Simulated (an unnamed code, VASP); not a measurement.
**One calculation of KF, two programs**

```
CELL_PARAMETERS angstrom
-0.00008 2.70968 2.71062
2.71096 0.00005 2.71049
2.70996 2.70855 0.00106
ATOMIC_POSITIONS crystal
K 0.02580 0.00646 0.00047
F 0.52509 0.50514 0.50360
```

Alike in both runs: functional PBE; k mesh 7 × 7 × 7; occupations fermi-dirac, width 0.02 eV; no spin polarisation.

The unnamed code relaxed the structure, and its values are those at the end. VASP's run is a single point on that final structure, the one shown.

|  | VASP | unnamed code |
| --- | --- | --- |
| version | VASP 6.6.1 | unnamed code |
| potentials or method | VASP PAW PBE potentials, release 64 (K_sv, F), cutoff 520 eV | all-electron LAPW, scalar-relativistic |

|  | VASP | unnamed code | unnamed code less VASP |
| --- | --- | --- | --- |
| pressure (GPa) | 0.0 | 0.0 | -0.01 |
| rms of the force components (eV/Å) | 0.007 | 0.007 | -0.0002 |

The unnamed code ran all-electron here, and VASP with PAW potentials.

Run times:

- unnamed code: 85 s of wall time on 1 thread (processor not recorded), started by `dft run input.yaml --threads 1 --pin off --max-ram 2048MiB --backend cpu --events-out ev --progress --plain --runs-dir out`.

Each time is that of a single run on a shared host, so it is rough. The unnamed code's time covers its whole relaxation, of 4 steps. The unnamed code was a development build. These times show the scale of the cost.
